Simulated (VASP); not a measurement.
# Pr2B (Cmmm) in VASP: relaxation of cell and atoms with PBE

Aim: the relaxation of cell and atoms of Pr2B with PBE.

Everything below comes from runs of VASP 6.6.1. Logs are shortened: lines on timing, memory, paths and dates and some standing lists are left out, and cuts for length are marked.

## Step 1: The cell of the first run

It takes space group Cmmm (No. 65, orthorhombic). Conventional cell: a = 5.417 Å, b = 6.096 Å, c = 4.528 Å, α = 90.00°, β = 90.00°, γ = 90.00°. Pr (site symmetry 2/m) has 4 Pr at 2.71 to 3.05 Å and 4 B at 3.05 Å within 3.6 Å. B (site symmetry mmm) has 8 Pr at 3.05 Å and 4 B at 4.08 Å within 4.1 Å.

The cell was generated, and may not be a known phase.

## Step 2: Relaxation of cell and atoms, PBE

Input file INCAR:

```
SYSTEM = Pr2B
PREC = Accurate ; ENCUT = 500
EDIFF = 1E-7 ; ISMEAR = 0
SIGMA = 0.2 ; LREAL = .False.
LASPH = .True. ; NELM = 200
ALGO = Normal ; ISIF = 3
LWAVE = .False. ; LCHARG = .False.
GGA = PE ; IBRION = 2
NSW = 36 ; EDIFFG = -0.08
GGA_COMPAT = .False. ; NELMIN = 4
LMAXMIX = 6
```

Input file KPOINTS:

```
regular mesh
0
Gamma
  5 5 4
  0 0 0
```

Input file POSCAR:

```
Pr2B
1.0
    2.7084904000     -3.0479370300      0.0000000000
    2.7084904000      3.0479370300      0.0000000000
    0.0000000000      0.0000000000      4.5275838700
Pr B
2 1
Direct
    0.0000000000      0.5000000000      0.5000000000
    0.5000000000      0.0000000000      0.5000000000
    0.5000000000      0.5000000000      0.0000000000
```

Potentials or basis: VASP PAW PBE potentials, release 64 (Pr_3, B), 4f in core.

Run with:

```sh
> cat potpaw_PBE.64/Pr_3/POTCAR potpaw_PBE.64/B/POTCAR > POTCAR
> mpirun -np 1 vasp_std > vasp.out
```

OUTCAR:

```text
SYSTEM = Pr2B
   PREC = Accurate
   ENCUT = 500
   EDIFF = 1E-7
   ISMEAR = 0
   LREAL = .False.
   LASPH = .True.
   NELM = 200
   ISIF = 3
   GGA = PE
   IBRION = 2
   NSW = 36
   EDIFFG = -0.08
   NELMIN = 4

 ion  position               nearest neighbor table
   1  0.000  0.500  0.500-   2 2.71   2 2.71   3 3.05   3 3.05   3 3.05   3 3.05   2 3.05   2 3.05

   2  0.500  0.000  0.500-   1 2.71   1 2.71   3 3.05   3 3.05   3 3.05   3 3.05   1 3.05   1 3.05

   3  0.500  0.500  0.000-   1 3.05   2 3.05   1 3.05   2 3.05   2 3.05   2 3.05   1 3.05   1 3.05

  LATTYP: Found a base centered orthorhombic cell.
 ALAT       =     5.4169808000
 B/A-ratio  =     1.1253268721
 C/A-ratio  =     0.8358131655

  Lattice vectors:

 A1 = (   2.7084904000,  -3.0479370300,   0.0000000000)
 A2 = (   2.7084904000,   3.0479370300,   0.0000000000)
 A3 = (   0.0000000000,   0.0000000000,   4.5275838700)

Analysis of symmetry for initial positions (statically):
=====================================================================
 Subroutine PRICEL returns:
 Original cell was already a primitive cell.

 Routine SETGRP: Setting up the symmetry group for a
 base centered orthorhombic supercell.

 Subroutine GETGRP returns: Found  8 space group operations
 (whereof  8 operations were pure point group operations)
 out of a pool of  8 trial point group operations.

The static configuration has the point symmetry D_2h.

Analysis of symmetry for dynamics (positions and initial velocities):
=====================================================================
 Subroutine PRICEL returns:
 Original cell was already a primitive cell.

 Routine SETGRP: Setting up the symmetry group for a
 base centered orthorhombic supercell.

 Subroutine GETGRP returns: Found  8 space group operations
 (whereof  8 operations were pure point group operations)
 out of a pool of  8 trial point group operations.

The dynamic configuration has the point symmetry D_2h.

 Subroutine INISYM returns: Found  8 space group operations
 (whereof  8 operations are pure point group operations),
 and found     1 'primitive' translations

----------------------------------------------------------------------------------------

                                     Primitive cell

  volume of cell :      74.7532

  direct lattice vectors                    reciprocal lattice vectors
     2.708490400 -3.047937030  0.000000000     0.184604679 -0.164045384  0.000000000
     2.708490400  3.047937030  0.000000000     0.184604679  0.164045384  0.000000000
     0.000000000  0.000000000  4.527583870     0.000000000  0.000000000  0.220868355

  length of vectors
     4.077479661  4.077479661  4.527583870     0.246961081  0.246961081  0.220868355

  position of ions in fractional coordinates (direct lattice)
     0.000000000  0.500000000  0.500000000
     0.500000000  0.000000000  0.500000000
     0.500000000  0.500000000  0.000000000

  ion indices of the primitive-cell ions
   primitive index   ion index
                 1           1
                 2           2
                 3           3

----------------------------------------------------------------------------------------

 KPOINTS: regular mesh

Automatic generation of k-mesh.
 Grid dimensions read from file:
 generate k-points for:    5    5    4

 Generating k-lattice:

  Cartesian coordinates                     Fractional coordinates (reciprocal lattice)
     0.036920936 -0.032809077  0.000000000     0.200000000 -0.000000000  0.000000000
     0.036920936  0.032809077  0.000000000    -0.000000000  0.200000000  0.000000000
     0.000000000  0.000000000  0.055217089     0.000000000  0.000000000  0.250000000

  Length of vectors
     0.049392216  0.049392216  0.055217089

  Shift w.r.t. Gamma in fractional coordinates (k-lattice)
     0.000000000  0.000000000  0.000000000

 Subroutine IBZKPT returns following result:
 ===========================================

 Found     27 irreducible k-points:

 Following reciprocal coordinates:
            Coordinates               Weight
  0.000000  0.000000  0.000000      1.000000
  0.200000 -0.000000  0.000000      4.000000
  0.400000 -0.000000  0.000000      4.000000
  0.200000  0.200000  0.000000      2.000000
  0.400000  0.200000  0.000000      4.000000
 -0.400000  0.200000  0.000000      4.000000
[... 16 lines left out ...]
  0.400000  0.200000  0.500000      4.000000
 -0.400000  0.200000  0.500000      4.000000
 [... further k-points ...]
   k-points           NKPTS =     27   k-points in BZ     NKDIM =     27   number of bands    NBANDS=     16
   number of dos      NEDOS =    301   number of ions     NIONS =      3
   total plane-waves  NPLWV =  32400
   dimension x,y,z NGX =    30 NGY =   30 NGZ =   36
   dimension x,y,z NGXF=    60 NGYF=   60 NGZF=   72
   ions per type =               2   1
   NGX,Y,Z   is equivalent  to a cutoff of  12.23, 12.23, 13.22 a.u.
   NGXF,Y,Z  is equivalent  to a cutoff of  24.46, 24.46, 26.44 a.u.
 SYSTEM =  Pr2B
   PREC   = accura    normal or accurate (medium, high low for compatibility)
   ISTART =      0    job   : 0-new  1-cont  2-samecut
   ICHARG =      2    charge: 1-file 2-atom 10-const
   ISPIN  =      1    spin polarized calculation?
   LNONCOLLINEAR =      F non collinear calculations
   LSORBIT =      F    spin-orbit coupling
   LASPH  =      T    aspherical Exc in radial PAW
   ENCUT  =  500.0 eV  36.75 Ry    6.06 a.u.   7.43  7.43  8.25*2*pi/ulx,y,z
   NELM   =    200;   NELMIN=  4; NELMDL= -5     # of ELM steps
   EDIFF  = 0.1E-06   stopping-criterion for ELM
   LREAL  =      F    real-space projection
   EDIFFG = -.8E-01   stopping-criterion for IOM
   NSW    =     36    number of steps for IOM
   IBRION =      2    ionic relax: 0-MD 1-quasi-New 2-CG
   NFREE  =      1    steps in history (QN), initial steepest desc. (CG)
   ISIF   =      3    stress and relaxation
   ISYM   =      2    0-nonsym 1-usesym 2-fastsym
   POTIM  = 0.5000    time-step for ionic-motion
   TEBEG  =    0.0;   TEEND  =   0.0 temperature during run
   PSTRESS=    0.0 pullay stress
   NELECT =      25.0000    total number of electrons
   NUPDOWN=      -1.0000    fix difference up-down
   EMIN   =  10.00;   EMAX   =-10.00  energy-range for DOS
   EFERMI =   0.00;   METHOD = LEGACY
   ISMEAR =     0;   SIGMA  =   0.20  broadening in eV -4-tet -1-fermi 0-gaus
   EFERMI_NEDOS =   21; number of points for ismear=-14 and -15
   IALGO  =     38    algorithm
   IMIX   =      4    mixing-type and parameters
     AMIX     =   0.40;   BMIX     =  1.00
     AMIX_MAG =   1.60;   BMIX_MAG =  1.00
  volume/ion in A,a.u.               =      24.92       168.15
  Fermi-wavevector in a.u.,A,eV,Ry     =   1.136349  2.147387 17.569041  1.291288
  Thomas-Fermi vector in A             =   2.273054
   LORBIT       =      0    0 simple, 1 ext, 2 COOP (PROOUT), +10 PAW based schemes
   GGA     = PE    functional components
   LHFCALC =     F    Hartree Fock is set to
   AEXX    =    0.0000 exact exchange contribution
   IVDW    =     0    specifies the selected vdW correction
   LEPSILON=     F    determine dielectric tensor
   LRPA    =     F    only Hartree local field effects (RPA)
 conjugate gradient relaxation of ions
 non-spin polarized calculation
 Gauss-broadening in eV      SIGMA  =   0.20
  energy-cutoff  :      500.00
  volume of cell :       74.75
 maximum number of plane-waves:      1919
 NGX is ok and might be reduce to    30

--------------------------------------- Ionic step        1  -------------------------------------------

 number of electron      25.0000000 magnetization

 Free energy of the ion-electron system (eV)
  ---------------------------------------------------
  ext. energy  EPLUGINS =         0.00000000
  ---------------------------------------------------
  free energy    TOTEN  =       -12.13825366 eV

  energy without entropy =      -12.04094736  energy(sigma->0) =      -12.08960051

------------------------ aborting loop because EDIFF is reached ----------------------------------------

  FORCE on cell =-STRESS in cart. coord.  units (eV):
  Direction    XX          YY          ZZ          XY          YZ          ZX
  --------------------------------------------------------------------------------------
  -------------------------------------------------------------------------------------
  Total       15.2908611      5.7100994    -10.1765053      0.0000000      0.0000000      0.0000000
  in kB      327.7273872    122.3839493   -218.1119478      0.0000000      0.0000000      0.0000000
  external PRESSURE =      77.3331296 kB  Pullay stress =       0.0000000 kB
[... 59 lines left out ...]
  energy  without entropy=      -14.9232729547  energy(sigma->0) =      -14.95813377

--------------------------------------- Ionic step        3  -------------------------------------------

 number of electron      25.0000001 magnetization

 E-fermi :   3.0805     XC(G=0):  -9.5201

 val. band max:        3.0788122349   @ k =  -0.4000   0.2000   0.0000
 cond. band min:       3.0929606952   @ k =   0.4000  -0.0000   0.0000
 fundamental gap:      0.0141484604
 Fermi energy:         3.0804533031

 k-point     1 :       0.0000    0.0000    0.0000
  band No.  band energies     occupation
      1     -33.3978      2.00000
      2     -33.1491      2.00000
      3     -15.8979      2.00000
      4     -15.7465      2.00000
      5     -15.0402      2.00000
      6     -14.8067      2.00000
[... 8 lines left out ...]
     15       3.9223      0.00000
     16       5.1002      0.00000
[... 420 lines left out ...]
  band No.  band energies     occupation
      1     -33.2534      2.00000
      2     -33.2099      2.00000
      3     -15.7383      2.00000
      4     -15.5067      2.00000
      5     -15.4913      2.00000
      6     -15.4157      2.00000
[... 8 lines left out ...]
     15       4.7727      0.00000
     16       4.9047      0.00000

 [... further k-points ...]

------------------------ aborting loop because EDIFF is reached ----------------------------------------

  FORCE on cell =-STRESS in cart. coord.  units (eV):
  Direction    XX          YY          ZZ          XY          YZ          ZX
  --------------------------------------------------------------------------------------
  -------------------------------------------------------------------------------------
  Total       -2.3637695     -1.4918905     -4.8721786      0.0000000      0.0000000      0.0000000
  in kB      -44.2209683    -27.9100161    -91.1478292      0.0000000      0.0000000      0.0000000
  external PRESSURE =     -54.4262712 kB  Pullay stress =       0.0000000 kB
[... 96 lines left out ...]
  energy  without entropy=      -15.2499566120  energy(sigma->0) =      -15.27788186

--------------------------------------- Ionic step        6  -------------------------------------------

 number of electron      25.0000000 magnetization

 Free energy of the ion-electron system (eV)
  ---------------------------------------------------
  ext. energy  EPLUGINS =         0.00000000
  ---------------------------------------------------
  free energy    TOTEN  =       -15.31456021 eV

  energy without entropy =      -15.26038414  energy(sigma->0) =      -15.28747217

 E-fermi :   3.7840     XC(G=0): -10.0409

 val. band max:        3.7367692540   @ k =   0.0000   0.0000   0.5000
 cond. band min:       3.7889983808   @ k =   0.4000   0.4000   0.2500
 fundamental gap:      0.0522291268
 Fermi energy:         3.7840324494

 k-point     1 :       0.0000    0.0000    0.0000
  band No.  band energies     occupation
      1     -32.4652      2.00000
      2     -32.1759      2.00000
      3     -14.9994      2.00000
      4     -14.9555      2.00000
      5     -13.7995      2.00000
      6     -13.7850      2.00000
[... 8 lines left out ...]
     15       4.5836      0.00000
     16       6.4612      0.00000
[... 420 lines left out ...]
  band No.  band energies     occupation
      1     -32.2188      2.00000
      2     -32.1543      2.00000
      3     -14.9796      2.00000
      4     -14.8691      2.00000
      5     -14.7993      2.00000
      6     -14.5340      2.00000
[... 8 lines left out ...]
     15       5.8587      0.00000
     16       5.9617      0.00000

 [... further k-points ...]

------------------------ aborting loop because EDIFF is reached ----------------------------------------

  FORCE on cell =-STRESS in cart. coord.  units (eV):
  Direction    XX          YY          ZZ          XY          YZ          ZX
  --------------------------------------------------------------------------------------
  -------------------------------------------------------------------------------------
  Total       -0.0465351      0.2390130      0.0016050      0.0000000      0.0000000      0.0000000
  in kB       -0.9859347      5.0639408      0.0340044      0.0000000      0.0000000      0.0000000
  external PRESSURE =       1.3706702 kB  Pullay stress =       0.0000000 kB
[... 18 lines left out ...]
  FREE ENERGIE OF THE ION-ELECTRON SYSTEM (eV)
  ---------------------------------------------------
  free  energy   TOTEN  =       -15.3145602074 eV

  energy  without entropy=      -15.2603841383  energy(sigma->0) =      -15.28747217

 reached required accuracy - stopping structural energy minimisation
```

It took 2.4 min on 1 thread of Intel Xeon Platinum 8488C (Sapphire Rapids), shared host; peak memory 0.2 GiB.

Results:

```yaml
Free_energy: -15.3146 eV
Relaxed_volume: 25.21 Å³/atom
Relaxed_cell: a = 4.738 Å, b = 4.738 Å, c = 3.368 Å, α = 90.00°, β = 90.00°, γ = 89.64°
Space_group_after_relaxing_to_0.1_Å: P4/mmm (No. 123)
Energy_gained_by_relaxing: 1058.8 meV/atom
Ionic_steps: 6
Pressure_after_relaxing: 0.1 GPa
Band_gap_on_the_k_mesh: zero (an odd number of electrons rules out a gap without spin polarisation)
```

The path:
```
step  energy change (eV)  largest force (eV/Å)  pressure (GPa)  volume (Å³)
   1              0.0000                0.0000            7.73        74.75
   2             -2.8547                0.0000           -5.19        85.05
   3             -2.8963                0.0000           -5.44        85.64
   4             -3.1673                0.0000            0.78        74.84
   5             -3.1676                0.0000            0.54        75.13
   6             -3.1763                0.0000            0.14        75.62
```

Final structure:
```yaml
crystal:
  lattice:
    - [3.36095, -3.34005, 0.00000]
    - [3.36095, 3.34005, 0.00000]
    - [0.00000, 0.00000, 3.36821]
  atoms:
    - { symbol: Pr, position: [0.00000, 0.50000, 0.50000] }
    - { symbol: Pr, position: [0.50000, 0.00000, 0.50000] }
    - { symbol: B, position: [0.50000, 0.50000, 0.00000] }
```

Caveat: a cell axis changed by over 15 % at a fixed basis, so the end point is rough; spin-orbit coupling is left out, which moves the levels of the heavy elements; the 4f electrons are frozen in the core, so they carry no moment and show no levels.

The gap in the log of VASP goes by the Fermi energy; the results here count the filled bands.